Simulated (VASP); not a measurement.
# K in VASP: single point with PBE

Aim: the single point of K with PBE.

Everything below comes from runs of VASP 6.6.1. Logs are shortened: lines on timing, memory, paths and dates and some standing lists are left out, and cuts for length are marked.

### 1 The cell of the first run

The cell holds a sublattice, 1 atom: a = 4.220 Å, b = 4.220 Å, c = 4.220 Å, α = 90.00°, β = 90.00°, γ = 90.00°.

### 2 Single point, PBE

INCAR

```
SYSTEM = K
PREC     = Accurate       ! precision mode
ENCUT    = 400            ! plane-wave cutoff, eV
EDIFF    = 1E-6           ! SCF threshold, eV
ISMEAR   = 0              ! smearing method
SIGMA    = 0.1            ! smearing width, eV
LREAL    = .FALSE.        ! projectors in reciprocal space
LASPH    = .TRUE.         ! aspherical terms in the spheres
NELM     = 120            ! most SCF steps
ALGO     = Normal         ! electronic algorithm
ISIF     = 2              ! what is computed and relaxed
LWAVE    = .FALSE.        ! write WAVECAR
LCHARG   = .FALSE.        ! write CHGCAR
GGA      = PE             ! functional
NBANDS   = 10             ! bands
GGA_COMPAT= .FALSE.
```

KPOINTS

```
Automatic mesh
0
G
  6 6 6
  0 0 0
```

POSCAR

```
K
1.0
    4.2196360000      0.0000000000      0.0000000000
    0.0000000000      4.2196360000      0.0000000000
    0.0000000000      0.0000000000      4.2196360000
K
1
Direct
    0.5000000000      0.5000000000      0.5000000000
```

Potentials or basis: VASP PAW PBE potentials, release 64 (K_sv).

On the command line:

```sh
$ cat potpaw_PBE.64/K_sv/POTCAR > POTCAR
$ mpirun -np 1 vasp_std > vasp.out
```

OUTCAR:

```text
SYSTEM = K
   PREC = Accurate
   ENCUT = 400
   EDIFF = 1E-6
   ISMEAR = 0
   LREAL = .FALSE.
   LASPH = .TRUE.
   NELM = 120
   ISIF = 2
   GGA = PE

 ion  position               nearest neighbor table
   1  0.500  0.500  0.500-

  LATTYP: Found a simple cubic cell.
 ALAT       =     4.2196360000

  Lattice vectors:

 A1 = (   4.2196360000,   0.0000000000,   0.0000000000)
 A2 = (   0.0000000000,   4.2196360000,   0.0000000000)
 A3 = (   0.0000000000,   0.0000000000,   4.2196360000)

Analysis of symmetry for initial positions (statically):
=====================================================================
 Subroutine PRICEL returns:
 Original cell was already a primitive cell.

 Routine SETGRP: Setting up the symmetry group for a
 simple cubic supercell.

 Subroutine GETGRP returns: Found 48 space group operations
 (whereof 48 operations were pure point group operations)
 out of a pool of 48 trial point group operations.

The static configuration has the point symmetry O_h .

Analysis of symmetry for dynamics (positions and initial velocities):
=====================================================================
 Subroutine PRICEL returns:
 Original cell was already a primitive cell.

 Routine SETGRP: Setting up the symmetry group for a
 simple cubic supercell.

 Subroutine GETGRP returns: Found 48 space group operations
 (whereof 48 operations were pure point group operations)
 out of a pool of 48 trial point group operations.

The dynamic configuration has the point symmetry O_h .

 Subroutine INISYM returns: Found 48 space group operations
 (whereof 48 operations are pure point group operations),
 and found     1 'primitive' translations

----------------------------------------------------------------------------------------

                                     Primitive cell

  volume of cell :      75.1320

  direct lattice vectors                    reciprocal lattice vectors
     4.219636000  0.000000000  0.000000000     0.236987266  0.000000000  0.000000000
     0.000000000  4.219636000  0.000000000     0.000000000  0.236987266  0.000000000
     0.000000000  0.000000000  4.219636000     0.000000000  0.000000000  0.236987266

  length of vectors
     4.219636000  4.219636000  4.219636000     0.236987266  0.236987266  0.236987266

  position of ions in fractional coordinates (direct lattice)
     0.500000000  0.500000000  0.500000000

  ion indices of the primitive-cell ions
   primitive index   ion index
                 1           1

----------------------------------------------------------------------------------------

 KPOINTS: Automatic mesh

Automatic generation of k-mesh.
 Grid dimensions read from file:
 generate k-points for:    6    6    6

 Generating k-lattice:

  Cartesian coordinates                     Fractional coordinates (reciprocal lattice)
     0.039497878  0.000000000  0.000000000     0.166666667  0.000000000  0.000000000
     0.000000000  0.039497878  0.000000000     0.000000000  0.166666667  0.000000000
     0.000000000  0.000000000  0.039497878     0.000000000  0.000000000  0.166666667

  Length of vectors
     0.039497878  0.039497878  0.039497878

  Shift w.r.t. Gamma in fractional coordinates (k-lattice)
     0.000000000  0.000000000  0.000000000

 Subroutine IBZKPT returns following result:
 ===========================================

 Found     20 irreducible k-points:

 Following reciprocal coordinates:
            Coordinates               Weight
  0.000000  0.000000  0.000000      1.000000
  0.166667  0.000000  0.000000      6.000000
  0.333333  0.000000  0.000000      6.000000
  0.500000  0.000000  0.000000      3.000000
  0.166667  0.166667  0.000000     12.000000
  0.333333  0.166667  0.000000     24.000000
[... 12 lines left out ...]
  0.500000  0.500000  0.333333      6.000000
  0.500000  0.500000  0.500000      1.000000
   k-points           NKPTS =     20   k-points in BZ     NKDIM =     20   number of bands    NBANDS=     10
   number of dos      NEDOS =    301   number of ions     NIONS =      1
   total plane-waves  NPLWV =  21952
   dimension x,y,z NGX =    28 NGY =   28 NGZ =   28
   dimension x,y,z NGXF=    56 NGYF=   56 NGZF=   56
   ions per type =               1
   NGX,Y,Z   is equivalent  to a cutoff of  11.03, 11.03, 11.03 a.u.
   NGXF,Y,Z  is equivalent  to a cutoff of  22.06, 22.06, 22.06 a.u.
 SYSTEM =  K
   PREC   = accura    normal or accurate (medium, high low for compatibility)
   ISTART =      0    job   : 0-new  1-cont  2-samecut
   ICHARG =      2    charge: 1-file 2-atom 10-const
   ISPIN  =      1    spin polarized calculation?
   LNONCOLLINEAR =      F non collinear calculations
   LSORBIT =      F    spin-orbit coupling
   LASPH  =      T    aspherical Exc in radial PAW
   ENCUT  =  400.0 eV  29.40 Ry    5.42 a.u.   6.88  6.88  6.88*2*pi/ulx,y,z
   NELM   =    120;   NELMIN=  2; NELMDL= -5     # of ELM steps
   EDIFF  = 0.1E-05   stopping-criterion for ELM
   LREAL  =      F    real-space projection
   EDIFFG = 0.1E-04   stopping-criterion for IOM
   NSW    =      0    number of steps for IOM
   IBRION =     -1    ionic relax: 0-MD 1-quasi-New 2-CG
   NFREE  =      0    steps in history (QN), initial steepest desc. (CG)
   ISIF   =      2    stress and relaxation
   ISYM   =      2    0-nonsym 1-usesym 2-fastsym
   POTIM  = 0.5000    time-step for ionic-motion
   TEBEG  =    0.0;   TEEND  =   0.0 temperature during run
   PSTRESS=    0.0 pullay stress
   NELECT =       9.0000    total number of electrons
   NUPDOWN=      -1.0000    fix difference up-down
   EMIN   =  10.00;   EMAX   =-10.00  energy-range for DOS
   EFERMI =   0.00;   METHOD = LEGACY
   ISMEAR =     0;   SIGMA  =   0.10  broadening in eV -4-tet -1-fermi 0-gaus
   EFERMI_NEDOS =   21; number of points for ismear=-14 and -15
   IALGO  =     38    algorithm
   IMIX   =      4    mixing-type and parameters
     AMIX     =   0.40;   BMIX     =  1.00
     AMIX_MAG =   1.60;   BMIX_MAG =  1.00
  volume/ion in A,a.u.               =      75.13       507.02
  Fermi-wavevector in a.u.,A,eV,Ry     =   0.807013  1.525034  8.861072  0.651270
  Thomas-Fermi vector in A             =   1.915553
   LORBIT       =      0    0 simple, 1 ext, 2 COOP (PROOUT), +10 PAW based schemes
   GGA     = PE    functional components
   LHFCALC =     F    Hartree Fock is set to
   AEXX    =    0.0000 exact exchange contribution
   IVDW    =     0    specifies the selected vdW correction
   LEPSILON=     F    determine dielectric tensor
   LRPA    =     F    only Hartree local field effects (RPA)
 non-spin polarized calculation
 Gauss-broadening in eV      SIGMA  =   0.10
  energy-cutoff  :      400.00
  volume of cell :       75.13
 maximum number of plane-waves:      1406
 NGX is ok and might be reduce to    28
   NGX = 13   NGY = 13   NGZ = 13

 number of electron       8.9999994 magnetization

 Free energy of the ion-electron system (eV)
  ---------------------------------------------------
  ext. energy  EPLUGINS =         0.00000000
  ---------------------------------------------------
  free energy    TOTEN  =        -0.93505141 eV

  energy without entropy =       -0.92817906  energy(sigma->0) =       -0.93161524

 E-fermi :  -0.0695     XC(G=0):  -5.5910

 val. band max:       -0.0699814891   @ k =   0.3333   0.3333   0.1667
 cond. band min:       0.0453705657   @ k =   0.5000   0.0000   0.0000
 fundamental gap:      0.1153520548
 Fermi energy:        -0.0694812215

 k-point     1 :       0.0000    0.0000    0.0000
  band No.  band energies     occupation
      1     -32.4576      2.00000
      2     -15.8920      2.00000
      3     -15.8920      2.00000
      4     -15.8920      2.00000
      5      -2.2700      2.00000
      6       2.7648      0.00000
      7       2.7648      0.00000
      8       6.1402      0.00000
      9       6.1429      0.00000
     10       6.1464      0.00000

 k-point     2 :       0.1667    0.0000    0.0000
  band No.  band energies     occupation
      1     -32.4563      2.00000
      2     -15.9179      2.00000
      3     -15.8898      2.00000
      4     -15.8898      2.00000
      5      -2.0021      2.00000
      6       2.4727      0.00000
      7       2.8944      0.00000
      8       5.3981      0.00000
      9       5.3981      0.00000
     10       5.7710      0.00000

 k-point     3 :       0.3333    0.0000    0.0000
  band No.  band energies     occupation
      1     -32.4535      2.00000
      2     -15.9692      2.00000
      3     -15.8854      2.00000
      4     -15.8854      2.00000
      5      -1.2366      2.00000
      6       1.3441      0.00000
      7       3.2002      0.00000
      8       4.7979      0.00000
      9       4.7979      0.00000
     10       6.0479      0.00000

 k-point     4 :       0.5000    0.0000    0.0000
  band No.  band energies     occupation
      1     -32.4522      2.00000
      2     -15.9945      2.00000
      3     -15.8832      2.00000
      4     -15.8832      2.00000
      5      -0.1675      1.83415
      6       0.0454      0.10432
      7       3.3879      0.00000
      8       4.5841      0.00000
      9       4.5841      0.00000
     10       6.2908      0.00000
[... 170 lines left out ...]
 k-point    18 :       0.5000    0.3333    0.3333
  band No.  band energies     occupation
      1     -32.4442      2.00000
      2     -15.9754      2.00000
      3     -15.9495      2.00000
      4     -15.9478      2.00000
      5       1.2187      0.00000
      6       1.7651      0.00000
      7       2.5459      0.00000
      8       3.8618      0.00000
      9       3.9846      0.00000
     10       4.3872      0.00000

 k-point    19 :       0.5000    0.5000    0.3333
  band No.  band energies     occupation
      1     -32.4429      2.00000
      2     -15.9723      2.00000
      3     -15.9723      2.00000
      4     -15.9459      2.00000
      5       1.6974      0.00000
      6       2.1457      0.00000
      7       2.1457      0.00000
      8       3.4712      0.00000
      9       4.5197      0.00000
     10       4.5197      0.00000

 k-point    20 :       0.5000    0.5000    0.5000
  band No.  band energies     occupation
      1     -32.4416      2.00000
      2     -15.9692      2.00000
      3     -15.9692      2.00000
      4     -15.9692      2.00000
      5       2.1496      0.00000
      6       2.1496      0.00000
      7       2.1496      0.00000
      8       4.2014      0.00000
      9       4.3860      0.00000
     10       4.3860      0.00000

------------------------ aborting loop because EDIFF is reached ----------------------------------------

  FORCE on cell =-STRESS in cart. coord.  units (eV):
  Direction    XX          YY          ZZ          XY          YZ          ZX
  --------------------------------------------------------------------------------------
  -------------------------------------------------------------------------------------
  Total        0.0722601      0.0722601      0.0722601      0.0000000     -0.0000000     -0.0000000
  in kB        1.5409347      1.5409347      1.5409347      0.0000000     -0.0000000     -0.0000000
  external PRESSURE =       1.5409347 kB  Pullay stress =       0.0000000 kB

 VOLUME and BASIS-vectors are now :
 -----------------------------------------------------------------------------
  energy-cutoff  :      400.00
  volume of cell :       75.13
      direct lattice vectors                 reciprocal lattice vectors
     4.219636000  0.000000000  0.000000000     0.236987266  0.000000000  0.000000000
     0.000000000  4.219636000  0.000000000     0.000000000  0.236987266  0.000000000
     0.000000000  0.000000000  4.219636000     0.000000000  0.000000000  0.236987266

 POSITION                                       TOTAL-FORCE (eV/Angst)
 -----------------------------------------------------------------------------------
      2.10982      2.10982      2.10982         0.000000      0.000000      0.000000
 -----------------------------------------------------------------------------------
    total drift:                                0.000000      0.000000      0.000000

  FREE ENERGIE OF THE ION-ELECTRON SYSTEM (eV)
  ---------------------------------------------------
  free  energy   TOTEN  =        -0.9350514088 eV

  energy  without entropy=       -0.9281790629  energy(sigma->0) =       -0.93161524
```

Run time: 6.2 s. Hardware: 1 thread of Intel Xeon Platinum 8375C at 2.90GHz (Ice Lake), shared host; peak memory 0.15 GiB.

Results:

```
Free energy            : -0.9351 eV
Pressure               : 0.2 GPa
Band gap on the k mesh : zero (an odd number of electrons rules out a gap without spin polarisation)
```

Levels at points of the mesh, in eV from the Fermi level:
| k point | band 1 | band 2 | band 3 | band 4 | band 5 | band 6 | band 7 | band 8 |
| --- | --- | --- | --- | --- | --- | --- | --- | --- |
| (0.00, 0.00, 0.00) | -32.39 | -15.82 | -15.82 | -15.82 | -2.20 | 2.83 | 2.83 | 6.21 |
| (0.50, 0.00, 0.00) | -32.38 | -15.93 | -15.81 | -15.81 | -0.10 | 0.11 | 3.46 | 4.65 |
| (0.50, 0.50, 0.00) | -32.38 | -15.91 | -15.91 | -15.81 | 1.03 | 2.10 | 2.19 | 2.19 |
| (0.50, 0.50, 0.50) | -32.37 | -15.90 | -15.90 | -15.90 | 2.22 | 2.22 | 2.22 | 4.27 |

The gap in the log of VASP goes by the Fermi energy; the results here count the filled bands.